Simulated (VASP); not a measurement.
# HfB in VASP: further runs

The runs below take HfB through elastic constants, single point, with PBE, PBEsol+D3(BJ).

Everything below comes from runs of VASP 6.6.1. Logs are shortened: lines on timing, memory, paths and dates and some standing lists are left out, and cuts for length are marked.

### Step 1. The cell of the first run

Symmetry: Fm-3m, No. 225, cubic system. Conventional cell: a = 4.620 Å, b = 4.620 Å, c = 4.620 Å, α = 90.00°, β = 90.00°, γ = 90.00°. Hf (site symmetry m-3m) has 6 B at 2.31 Å within 3.1 Å. Within 3.1 Å of B (site symmetry m-3m) lie 6 Hf at 2.31 Å.

### Step 2. Elastic constants, PBE

INCAR reads:

```
SYSTEM = HfB
PREC = Accurate
ENCUT = 500
EDIFF = 1E-8
ISMEAR = -1
SIGMA = 0.05
LREAL = .False.
LASPH = .True.
NELM = 120
ALGO = Normal
ISIF = 3
LWAVE = .False.
LCHARG = .False.
GGA = PE
IBRION = 6
NFREE = 2
POTIM = 0.015
NSW = 1
GGA_COMPAT = .False.
```

KPOINTS reads:

```
regular mesh
0
Gamma
  7 7 7
  0 0 0
```

POSCAR reads:

```
HfB
1.0
    0.0000000000      2.3100000000      2.3100000000
    2.3100000000      0.0000000000      2.3100000000
    2.3100000000      2.3100000000      0.0000000000
Hf B
1 1
Direct
    0.5000000000      0.5000000000      0.5000000000
    0.0000000000      0.0000000000      0.0000000000
```

Potentials or basis: VASP PAW PBE potentials, release 64 (Hf_pv, B).

On the command line:

```sh
$ cat potpaw_PBE.64/Hf_pv/POTCAR potpaw_PBE.64/B/POTCAR > POTCAR
$ mpirun -np 1 vasp_std > vasp.out
```

OUTCAR:

```text
SYSTEM = HfB
   PREC = Accurate
   ENCUT = 500
   EDIFF = 1E-8
   ISMEAR = -1
   LREAL = .False.
   LASPH = .True.
   NELM = 120
   ISIF = 3
   GGA = PE
   IBRION = 6
   NFREE = 2
   POTIM = 0.015
   NSW = 1

 ion  position               nearest neighbor table
   1  0.500  0.500  0.500-   2 2.31   2 2.31   2 2.31   2 2.31   2 2.31   2 2.31
   2  0.000  0.000  0.000-   1 2.31   1 2.31   1 2.31   1 2.31   1 2.31   1 2.31

  LATTYP: Found a face centered cubic cell.
 ALAT       =     4.6200000000

  Lattice vectors:

 A1 = (   0.0000000000,   2.3100000000,   2.3100000000)
 A2 = (   2.3100000000,   0.0000000000,   2.3100000000)
 A3 = (   2.3100000000,   2.3100000000,   0.0000000000)

Analysis of symmetry for initial positions (statically):
=====================================================================
 Subroutine PRICEL returns:
 Original cell was already a primitive cell.

 Routine SETGRP: Setting up the symmetry group for a
 face centered cubic supercell.

 Subroutine GETGRP returns: Found 48 space group operations
 (whereof 48 operations were pure point group operations)
 out of a pool of 48 trial point group operations.

The static configuration has the point symmetry O_h .

Analysis of symmetry for dynamics (positions and initial velocities):
=====================================================================
 Subroutine PRICEL returns:
 Original cell was already a primitive cell.

 Routine SETGRP: Setting up the symmetry group for a
 face centered cubic supercell.

 Subroutine GETGRP returns: Found 48 space group operations
 (whereof 48 operations were pure point group operations)
 out of a pool of 48 trial point group operations.

The dynamic configuration has the point symmetry O_h .

 Subroutine INISYM returns: Found 48 space group operations
 (whereof 48 operations are pure point group operations),
 and found     1 'primitive' translations

----------------------------------------------------------------------------------------

                                     Primitive cell

  volume of cell :      24.6528

  direct lattice vectors                    reciprocal lattice vectors
     0.000000000  2.310000000  2.310000000    -0.216450216  0.216450216  0.216450216
     2.310000000  0.000000000  2.310000000     0.216450216 -0.216450216  0.216450216
     2.310000000  2.310000000  0.000000000     0.216450216  0.216450216 -0.216450216

  length of vectors
     3.266833329  3.266833329  3.266833329     0.374902772  0.374902772  0.374902772

  position of ions in fractional coordinates (direct lattice)
     0.500000000  0.500000000  0.500000000
     0.000000000  0.000000000  0.000000000

  ion indices of the primitive-cell ions
   primitive index   ion index
                 1           1
                 2           2

----------------------------------------------------------------------------------------

 KPOINTS: regular mesh

Automatic generation of k-mesh.
 Grid dimensions read from file:
 generate k-points for:    7    7    7

 Generating k-lattice:

  Cartesian coordinates                     Fractional coordinates (reciprocal lattice)
    -0.030921459  0.030921459  0.030921459     0.142857143  0.000000000  0.000000000
     0.030921459 -0.030921459  0.030921459     0.000000000  0.142857143  0.000000000
     0.030921459  0.030921459 -0.030921459     0.000000000  0.000000000  0.142857143

  Length of vectors
[... 97 lines left out ...]

  energy without entropy =      -17.12209253  energy(sigma->0) =      -17.12914360

------------------------ aborting loop because EDIFF is reached ----------------------------------------

  FORCE on cell =-STRESS in cart. coord.  units (eV):
  Direction    XX          YY          ZZ          XY          YZ          ZX
  --------------------------------------------------------------------------------------
  -------------------------------------------------------------------------------------
  Total        4.6912751      4.6912751      4.6912751      0.0000000      0.0000000      0.0000000
  in kB      304.8846425    304.8846425    304.8846425      0.0000000      0.0000000      0.0000000
  external PRESSURE =     304.8846425 kB  Pullay stress =       0.0000000 kB
[... 89 lines left out ...]
  FREE ENERGIE OF THE ION-ELECTRON SYSTEM (eV)
  ---------------------------------------------------
  free  energy   TOTEN  =       -17.0546649624 eV

  energy  without entropy=      -17.0412045581  energy(sigma->0) =      -17.04793476

[... ionic steps 4 to 14 ...]

--------------------------------------- Ionic step       15  -------------------------------------------

 number of electron      13.0000001 magnetization

------------------------ aborting loop because EDIFF is reached ----------------------------------------
[... 67 lines left out ...]
--------------------------------------- Ionic step       17  -------------------------------------------

 number of electron      13.0000002 magnetization

 Free energy of the ion-electron system (eV)
  ---------------------------------------------------
  ext. energy  EPLUGINS =         0.00000000
  ---------------------------------------------------
  free energy    TOTEN  =       -17.13499567 eV

  energy without entropy =      -17.12093559  energy(sigma->0) =      -17.12796563

 E-fermi :   5.0946     XC(G=0): -12.3035

 val. band max:        5.0649235113   @ k =   0.4286   0.2857   0.1429
 cond. band min:       5.1299292627   @ k =  -0.1429   0.1429   0.0000
 fundamental gap:      0.0650057513
 Fermi energy:         5.0945753546

 k-point     1 :       0.0000    0.0000    0.0000
  band No.  band energies     occupation
      1     -23.1650      2.00000
      2     -23.1647      2.00000
      3     -23.1647      2.00000
      4      -4.4515      2.00000
      5       7.3251      0.00000
      6       7.3251      0.00000
      7       7.3303      0.00000
      8       9.0254      0.00000
      9       9.0793      0.00000
     10       9.0793      0.00000
[... 287 lines left out ...]
 k-point    24 :       0.0000   -0.4286    0.1429
  band No.  band energies     occupation
      1     -23.8445      2.00000
      2     -23.3473      2.00000
      3     -23.2638      2.00000
      4       0.4100      2.00000
      5       0.8425      2.00000
      6       3.9086      2.00000
      7       4.0300      2.00000
      8      11.0445      0.00000
      9      11.3409      0.00000
     10      12.1459      0.00000

 [... further k-points ...]
[... 5 lines left out ...]
  --------------------------------------------------------------------------------------
  -------------------------------------------------------------------------------------
  Total        4.6993432      4.6903846      4.6903846      0.0000000      0.0000000      0.0000000
  in kB      305.4089867    304.8267688    304.8267688      0.0000000      0.0000000      0.0000000
  external PRESSURE =     305.0208414 kB  Pullay stress =       0.0000000 kB
[... 17 lines left out ...]
  FREE ENERGIE OF THE ION-ELECTRON SYSTEM (eV)
  ---------------------------------------------------
  free  energy   TOTEN  =       -17.1349956652 eV

  energy  without entropy=      -17.1209355943  energy(sigma->0) =      -17.12796563

 INTERNAL STRAIN TENSORS FROM STRAINED CELLS
 ============================================

 INTERNAL STRAIN TENSOR FOR ION    1 for displacements in x,y,z  (eV/Angst):
          X           Y           Z          XY          YZ          ZX
  --------------------------------------------------------------------------------
  x     0.00000     0.00000     0.00000     0.00000     0.00000    -0.00000
  y    -0.00000     0.00000    -0.00000    -0.00000     0.00000    -0.00000
  z    -0.00000    -0.00000    -0.00000    -0.00000     0.00000    -0.00000

 INTERNAL STRAIN TENSORS FROM DISPLACED ATOMS
 ============================================

 INTERNAL STRAIN TENSOR FOR ION    1 for displacements in x,y,z  (eV/Angst):
          X           Y           Z          XY          YZ          ZX
  --------------------------------------------------------------------------------
  x     0.00000     0.00000     0.00000     0.00000     0.00000     0.00000
  y     0.00000     0.00000     0.00000     0.00000     0.00000     0.00000
  z     0.00000     0.00000     0.00000     0.00000     0.00000     0.00000

 INTERNAL STRAIN TENSOR FOR ION    2 for displacements in x,y,z  (eV/Angst):
          X           Y           Z          XY          YZ          ZX
  --------------------------------------------------------------------------------
  x     0.00000     0.00000     0.00000     0.00000     0.00000     0.00000
  y     0.00000     0.00000     0.00000     0.00000     0.00000     0.00000
  z     0.00000     0.00000     0.00000     0.00000     0.00000     0.00000

 Eigenvectors and eigenvalues of the dynamical matrix
 ----------------------------------------------------

   1 f  =   15.979890 THz   100.404609 2PiTHz  533.031752 cm-1    66.087485 meV
             X         Y         Z           dx          dy          dz
      2.310000  2.310000  2.310000     0.239037   -0.000000   -0.000000
      0.000000  0.000000  0.000000    -0.971010    0.000000   -0.000000
[... 21 lines left out ...]
   6 f/i=    0.000983 THz     0.006176 2PiTHz    0.032786 cm-1     0.004065 meV
             X         Y         Z           dx          dy          dz
      2.310000  2.310000  2.310000    -0.166567    0.940492   -0.174904
      0.000000  0.000000  0.000000    -0.041004    0.231524   -0.043057

--------------------------------------------------------------------------------------------------------

 ELASTIC MODULI CONTR FROM IONIC RELAXATION (kBar)
 Direction    XX          YY          ZZ          XY          YZ          ZX
 --------------------------------------------------------------------------------
 XX           0.0000      0.0000      0.0000      0.0000      0.0000      0.0000
 YY           0.0000      0.0000      0.0000      0.0000      0.0000      0.0000
 ZZ           0.0000      0.0000      0.0000      0.0000      0.0000      0.0000
 XY           0.0000      0.0000      0.0000      0.0000      0.0000      0.0000
 YZ           0.0000      0.0000      0.0000      0.0000      0.0000      0.0000
 ZX           0.0000      0.0000      0.0000      0.0000      0.0000      0.0000
 --------------------------------------------------------------------------------

 TOTAL ELASTIC MODULI (kBar)
 Direction    XX          YY          ZZ          XY          YZ          ZX
 --------------------------------------------------------------------------------
 XX        5919.8840    791.3774    791.3774     -0.0000      0.0000     -0.0000
 YY         791.3774   5919.8840    791.3774      0.0000      0.0000     -0.0000
 ZZ         791.3774    791.3774   5919.8840      0.0000      0.0000      0.0000
 XY          -0.0000      0.0000      0.0000    286.0584      0.0000     -0.0000
 YZ           0.0000      0.0000      0.0000      0.0000    286.0584     -0.0000
 ZX          -0.0000     -0.0000      0.0000     -0.0000     -0.0000    286.0584
 --------------------------------------------------------------------------------
```

Run time: 2.4 min. Hardware: 1 thread of Intel Xeon 8481C, shared host; peak memory 0.18 GiB.

Results:

- Elastic constants C11, C12, C44: 622, 110, 29 GPa
- Voigt bulk modulus: 281 GPa
- Highest phonon frequency at Γ: 533 cm⁻¹

Phonon frequencies in cm⁻¹ (negative: imaginary):
| q point | frequencies |
| --- | --- |
| (0.000, 0.000, 0.000) | 0 0 0 533 533 533 |

Elastic tensor in Voigt notation (GPa, in the Cartesian axes of the cell as first typed):
```
622 110 110   0   0   0
110 622 110   0   0   0
110 110 622   0   0   0
  0   0   0  29   0   0
  0   0   0   0  29   0
  0   0   0   0   0  29
```

Clamped-ion elastic tensor (GPa):
```
622 110 110   0   0   0
110 622 110   0   0   0
110 110 622   0   0   0
  0   0   0  29   0   0
  0   0   0   0  29   0
  0   0   0   0   0  29
```

On the elastic constants: the cell is under a pressure of 30.5 GPa, the mean of the first three numbers on the first "in kB" line of OUTCAR. With IBRION = 6, VASP's tables follow a convention in which the nine constants of the upper-left block (C11, C12, …, C33) lack the cell's pressure, while stability, moduli and sound speeds follow from the slopes of stress against strain, which include it. So 30.5 GPa was added to those nine, and the others, such as C44, are unchanged. That makes C11 622 GPa in place of 592, and the Voigt bulk modulus 281 GPa in place of 250. The table in the OUTCAR excerpt is as VASP printed it.

Caveat: the cell is under stress, which shifts elastic constants; spin-orbit coupling is left out, which moves the levels of the heavy elements.

### Step 3. Single point, PBEsol+D3(BJ) (atoms moved at random)

POSCAR reads:

```
HfB
1.0
    0.0000000000      2.3100000000      2.3100000000
    2.3100000000      0.0000000000      2.3100000000
    2.3100000000      2.3100000000      0.0000000000
Hf B
1 1
Direct
    0.5151560000      0.4972490000      0.5170180000
   -0.0078840000     -0.0130770000      0.0248910000
```

INCAR.step1 reads:

```
SYSTEM = HfB
PREC = Accurate
ENCUT = 420
EDIFF = 1E-6
ISMEAR = -1
SIGMA = 0.05
LREAL = .False.
LASPH = .True.
NELM = 120
ALGO = Normal
ISIF = 2
LWAVE = .False.
LCHARG = .True.
LMAXMIX = 4
GGA = PS
IVDW = 12
NBANDS = 14
GGA_COMPAT = .False.
NEDOS = 2001
LORBIT = 11
```

KPOINTS.step1 reads:

```
regular mesh
0
Gamma
  10 10 10
  0 0 0
```

INCAR.step2 reads:

```
SYSTEM = HfB
PREC = Accurate
ENCUT = 420
EDIFF = 1E-6
ISMEAR = -5
SIGMA = 0.05
LREAL = .False.
LASPH = .True.
NELM = 120
ALGO = Normal
ISIF = 2
LWAVE = .False.
LCHARG = .False.
LMAXMIX = 4
GGA = PS
IVDW = 12
LORBIT = 10
NEDOS = 2001
ICHARG = 11
GGA_COMPAT = .False.
```

KPOINTS.step2 reads:

```
regular mesh
0
Gamma
  15 15 15
  0 0 0
```

Potentials or basis: VASP PAW PBE potentials, release 64 (Hf_pv, B).

On the command line:

```sh
$ cat potpaw_PBE.64/Hf_pv/POTCAR potpaw_PBE.64/B/POTCAR > POTCAR
$ cp INCAR.step1 INCAR
$ cp KPOINTS.step1 KPOINTS
$ mpirun -np 1 vasp_std > vasp.out
$ cp INCAR.step2 INCAR
$ cp KPOINTS.step2 KPOINTS
$ mpirun -np 1 vasp_std > vasp.out
```

OUTCAR:

```text
SYSTEM = HfB
   PREC = Accurate
   ENCUT = 420
   EDIFF = 1E-6
   ISMEAR = -5
   LREAL = .False.
   LASPH = .True.
   NELM = 120
   ISIF = 2
   GGA = PS
   IVDW = 12
   LORBIT = 10
   ICHARG = 11
 IVDW          = 12

 ion  position               nearest neighbor table
   1  0.515  0.497  0.517-   2 2.23   2 2.28   2 2.31   2 2.32   2 2.35   2 2.39
   2  0.992  0.987  0.025-   1 2.23   1 2.28   1 2.31   1 2.32   1 2.35   1 2.39

  LATTYP: Found a face centered cubic cell.
 ALAT       =     4.6200000000

  Lattice vectors:

 A1 = (   0.0000000000,   2.3100000000,   2.3100000000)
 A2 = (   2.3100000000,   0.0000000000,   2.3100000000)
[... 508 lines left out ...]
  -------------------------------------------------------------------------------------
  Total       2.89496     2.95539     3.19479    -0.00420    -0.05695    -0.00934
  in kB     188.14255   192.06991   207.62855    -0.27309    -3.70113    -0.60677
  external pressure =      195.95 kB  Pullay stress =        0.00 kB

 VOLUME and BASIS-vectors are now :
 -----------------------------------------------------------------------------
  energy-cutoff  :      420.00
  volume of cell :       24.65
      direct lattice vectors                 reciprocal lattice vectors
     0.000000000  2.310000000  2.310000000    -0.216450216  0.216450216  0.216450216
     2.310000000  0.000000000  2.310000000     0.216450216 -0.216450216  0.216450216
     2.310000000  2.310000000  0.000000000     0.216450216  0.216450216 -0.216450216

 POSITION                                       TOTAL-FORCE (eV/Angst)
 -----------------------------------------------------------------------------------
      2.34296      2.38432      2.33866        -0.062893     -0.392026     -0.886675
      2.33729      2.34929      4.57158         0.062893      0.392026      0.886675
 -----------------------------------------------------------------------------------
    total drift:                                0.000128      0.000896      0.003436

  FREE ENERGIE OF THE ION-ELECTRON SYSTEM (eV)
  ---------------------------------------------------
  free  energy   TOTEN  =       -18.9814952071 eV

  energy  without entropy=      -18.9814952071  energy(sigma->0) =      -18.98149521

 total charge

# of ion       s       p       d       tot
------------------------------------------
    1        0.358   6.673   1.889   8.920
    2        0.794   1.143   0.000   1.937
--------------------------------------------------
tot          1.152   7.816   1.889  10.857
```

OSZICAR.step1:

```text
N       E                     dE             d eps       ncg     rms          rms(c)
DAV:   1     0.171897623066E+02    0.17190E+02   -0.61748E+03 14248   0.740E+02
DAV:   2    -0.188665196720E+02   -0.36056E+02   -0.34306E+02 17780   0.174E+02
DAV:   3    -0.196927420774E+02   -0.82622E+00   -0.82326E+00 17808   0.188E+01
DAV:   4    -0.196954552999E+02   -0.27132E-02   -0.27131E-02 16484   0.135E+00
DAV:   5    -0.196954691484E+02   -0.13848E-04   -0.13848E-04 17850   0.854E-02    0.673E+01
DAV:   6    -0.182371780958E+02    0.14583E+01   -0.22821E+00 17712   0.933E+00    0.421E+01
DAV:   7    -0.181980827635E+02    0.39095E-01   -0.77266E-01 19362   0.542E+00    0.893E+00
DAV:   8    -0.181657493946E+02    0.32333E-01   -0.95361E-02 15252   0.187E+00    0.995E-01
DAV:   9    -0.181658761166E+02   -0.12672E-03   -0.54493E-03 18966   0.518E-01    0.125E-01
DAV:  10    -0.181658456866E+02    0.30430E-04   -0.18923E-04 15216   0.894E-02    0.547E-02
DAV:  11    -0.181658434801E+02    0.22065E-05   -0.15104E-05 17514   0.257E-02    0.916E-03
DAV:  12    -0.181658434310E+02    0.49075E-07   -0.37058E-07 13326   0.522E-03
   1 F= -.18982130E+02 E0= -.18977499E+02  d E =-.926282E-02
```

It used 180 s of CPU time on 1 thread of Intel Xeon 8481C (shared host).

Results:

```
Valence electrons inside the program's atomic spheres : Hf 8.92; B 1.94
Dispersion energy per atom                            : -0.408 eV
```

Levels at points of the mesh, in eV from the Fermi level:
| k point | band 4 | band 5 | band 6 | band 7 | band 8 | band 9 | band 10 |
| --- | --- | --- | --- | --- | --- | --- | --- |
| (0.00, 0.00, 0.00) | -9.56 | 2.01 | 2.02 | 2.15 | 3.44 | 3.95 | 4.28 |

Caveat: the cell differs from its parent crystal (atoms moved at random); the PAW data sets were made with another functional, which shifts forces and pressure a little; spin-orbit coupling is left out, which moves the levels of the heavy elements; an odd number of electrons without spin polarisation forces a metal; a magnetic or distorted state may lie lower.
